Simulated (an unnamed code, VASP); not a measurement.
## Hf: VASP beside the unnamed code

```
Hf
1.0
     3.12093    0.00000    0.00000
    -1.56046    2.70280    0.00000
     0.00000    0.00000    4.93869
Hf
2
Cartesian
  0.0000 1.8019 1.2347
  1.5605 0.9009 3.7040
```

Alike in both runs: functional LDA; k mesh 15 × 15 × 8; occupations gaussian, width 0.1 eV; no spin polarisation.

The unnamed code relaxed the structure, and its values are those at the end. VASP's run is a single point on that final structure, the one shown.

|  | VASP | unnamed code |
| --- | --- | --- |
| version | VASP 6.6.1 | unnamed code |
| potentials or method | VASP PAW LDA potentials, release 64 (Hf_pv), cutoff 500 eV | scalar-relativistic, plane waves, PAW |
| valence electrons in the cell | 20 | 52 |

```tsv
	VASP	unnamed code	unnamed code less VASP
gap on the k mesh at the Fermi level (eV)	none	none	-
pressure (GPa)	0.1	0.0	-0.08
```

LDA's correlation is that of Perdew and Zunger in VASP and of Perdew and Wang (1992) in the unnamed code. A gap of «none» marks a metal or a gap that the smearing closes. VASP's potentials hold 20 valence electrons a cell and the unnamed code's 52, so a difference there can come from the potentials and not from the codes.

Spin-orbit coupling is off throughout.

How long it took:

|  | VASP | unnamed code |
| --- | --- | --- |
| wall time | not given | 9.9 s |
| run on | 1 core | 4 threads |
| processor | Intel Xeon 8259CL | Intel Xeon Platinum 8559C (Emerald Rapids) |
| launch command | `mpirun -np 1 vasp_std > vasp.out` | `dft run input.yaml --threads 4 --pin off --max-ram 12288MiB --backend cpu --events-out ev --progress --plain --runs-dir out` |

Each run was timed once on a host shared with other jobs, which can slow it. The unnamed code's time covers its whole relaxation, of 6 steps. The unnamed code was a development build.
